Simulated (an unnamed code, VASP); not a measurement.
## InSb: VASP beside the unnamed code

File INCAR:

```
SYSTEM = InSb
  PREC = Accurate
  ENCUT = 500
  EDIFF = 1E-7
  ISMEAR = 0
  SIGMA = 0.1
  LREAL = .False.
  LASPH = .True.
  NELM = 120
  ALGO = Normal
  ISIF = 3
  LWAVE = .False.
  LCHARG = .False.
  GGA = PE
  IBRION = 2
  NSW = 90
  EDIFFG = -0.04
  GGA_COMPAT = .False.
  NELMIN = 4
```

The input KPOINTS:

```
Automatic mesh
0
Gamma
  6 4 6
  0 0 0
```

Contents of POSCAR:

```
InSb
1.0
    2.9189999100      0.0000000000      0.0000000000
    0.0000000000      5.6180000300      0.0000000000
    0.0000000000      0.0000000000      3.0659999800
In Sb
1 1
Direct
    0.0000000000      0.0000000000      0.0000000000
    0.0000000000      0.5000000000      0.7500000000
```

Input for the unnamed code:

```yaml
crystal:
  lattice:
    - [2.91899991, 0.0, 0.0]
    - [0.0, 5.61800003, 0.0]
    - [0.0, 0.0, 3.06599998]
  atoms:
    - { symbol: In, position: [0.0, 0.0, 0.0] }
    - { symbol: Sb, position: [0.0, 0.5, 0.75] }
basis:
  ecutwfc: 420
kpoints:
  mp_grid: { grid: [6, 4, 6] }
hamiltonian:
  xc: pbe
scf:
  occupations: { method: gaussian, width: 0.1 }
  lower_state_search: "off"
output:
  forces: true
  stress: true
  eigenvalues: true
relax:
  adjacent_minimum: "off"
  f_tol: 0.04
  max_steps: 70
  cell: { stress_tol: 0.4 }
```

Alike in both runs: task relaxation of cell and atoms; functional PBE; k mesh 6 × 4 × 6; occupations gaussian, width 0.1 eV; no spin polarisation.

```csv
,VASP,unnamed code
version,VASP 6.6.1,unnamed code
potentials or method,"VASP PAW PBE potentials, release 64 (In_d, Sb_d_GW), cutoff 500 eV","scalar-relativistic, plane waves, PAW"
valence electrons in the cell,28,28
```

|  | VASP | unnamed code | unnamed code less VASP |
| --- | --- | --- | --- |
| gap on the k mesh at the Fermi level, each at its own relaxed structure (eV) | none | none | - |
| relaxed volume (Å³/atom) | 29.60 | 30.11 | +0.513 |
| relaxed length of the cell vector where the two differ most in proportion (Å) | 6.189 | 6.282 | +0.0926 |

A gap of «none» marks a metal or a gap that the smearing closes.

Neither program's run includes spin-orbit coupling. Noted on VASP's run: the volume moved by over 15 %.

Time and hardware:

- unnamed code: 21 s of wall time on 1 thread of an Intel Xeon 6975P-C (Granite Rapids), started by `dft run input.yaml --threads 1 --pin off --max-ram 2560MiB --backend cpu --events-out ev --progress --plain --runs-dir out`.

Each run was timed once on a host shared with other jobs, which can slow it. The unnamed code's time covers its whole relaxation, of 9 steps. The unnamed code was a development build.
